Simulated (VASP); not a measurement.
Ca3H2:

```
CELL_PARAMETERS angstrom
4.65791 0.00000 0.00000
0.00000 4.65791 0.00000
0.00000 0.00000 4.65791
ATOMIC_POSITIONS crystal
Ca 0.50000 0.00000 0.00000
Ca 0.00000 0.50000 0.00000
Ca 0.00000 0.00000 0.50000
H 0.50000 0.50000 0.50000
H 0.00000 0.00000 0.00000
```

The cell was generated, and may not be a known phase.

```yaml
Program: VASP 6.6.1
Task: relaxation of cell and atoms
Functional: PBE
Potentials_or_basis: VASP PAW PBE potentials, release 64 (Ca_sv, H)
Cutoff: 500 eV
k_mesh: 4 × 4 × 4
Occupations: gaussian, width 0.1 eV
Spin: no spin polarisation
```

At the start: pressure 6.4 GPa; volume 20.21 Å³/atom.

Task: Where does the relaxation end?

Result: Over 4 steps the energy falls by 84.1 meV/atom and the volume is 25.07 Å³/atom (+24.0 %); space group Pm-3m (No. 221, to 0.1 Å) before and after.

The path:
```tsv
step	energy change (eV)	largest force (eV/Å)	pressure (GPa)	volume (Å³)
1	0.0000	0.0000	6.43	101.06
2	-0.3326	0.0000	2.50	113.39
3	-0.4185	0.0000	0.32	123.60
4	-0.4203	0.0000	0.03	125.33
```

Final structure:
```
Ca H
1.0
     5.00438    0.00000    0.00000
     0.00000    5.00438    0.00000
     0.00000    0.00000    5.00438
Ca H
3 2
Direct
  0.50000 0.00000 0.00000
  0.00000 0.50000 0.00000
  0.00000 0.00000 0.50000
  0.50000 0.50000 0.50000
  0.00000 0.00000 0.00000
```

Caveat: the volume moved by over 15 % at a fixed basis, so the end points are rough.

Timing: the PBE cell relaxation behind this (5 atoms in its input) took 81 s of wall time on one MPI rank of Intel Xeon 8481C. Launch command: `mpirun -np 1 vasp_std > vasp.out`. The host was shared with other jobs, which can slow a run.
